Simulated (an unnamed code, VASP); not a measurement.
# HfSiO4 in VASP and in the unnamed code

```xyz
12
Lattice="-3.3233 3.3233 3.0074 3.3233 -3.3233 3.0074 3.3233 3.3233 -3.0074" Properties=species:S:1:pos:R:3 pbc="T T T"
Hf    0.0000    0.0000    0.0000
Hf    0.0000    3.3233    1.5037
Si    3.3233    0.0000    1.5037
Si    0.0000    0.0000    3.0074
O     3.3233    2.0991   -1.0892
O     4.5474    0.0000    0.4145
O     2.0991    0.0000    0.4145
O     0.0000    1.2242    1.9182
O     2.0991    3.3233    1.0892
O     3.3233    1.2242    2.5929
O     3.3233   -1.2242    2.5929
O     1.2242    0.0000    4.0966
```

Alike in both runs: task single point; functional r2SCAN; k mesh 2 × 2 × 2; occupations fermi-dirac, width 0.01 eV; no spin polarisation.

|  | VASP | unnamed code |
| --- | --- | --- |
| version | VASP 6.6.1 | unnamed code |
| potentials or method | VASP PAW PBE potentials, release 64 (Hf_pv, Si, O) | plane-wave PAW DFT |
| plane-wave cutoff (eV) | 660 | 500 |
| valence electrons in the cell | 76 | 108 |

```csv
,VASP,unnamed code,unnamed code less VASP
gap on the k mesh at the Fermi level (eV),5.84,5.89,+0.053
rms of the force components (eV/Å),0.047,0.138,+0.0910
```

VASP's potentials were made for PBE, not for r2SCAN. Atom by atom the forces differ by 0.093 eV/Å (rms over components). The functional is the same, so the differences come from potentials, cutoffs and numerics. VASP's potentials hold 76 valence electrons a cell and the unnamed code's 108, so a difference there can come from the potentials and not from the codes.

The k mesh is coarse, so the values compare programs but aren't converged. Neither program's run includes spin-orbit coupling.

Run times:

- unnamed code: 1.8 s of wall time on 4 threads of an AMD EPYC 7R13 (Zen 3), started by `dft run input.yaml --threads 4 --pin off --max-ram 61235MiB --backend cpu --events-out ev --progress --plain --runs-dir out`.

Each time is that of a single run on a shared host, so it is rough. A run may also have computed things that aren't shown. The unnamed code was a development build. These times show the scale of the cost.
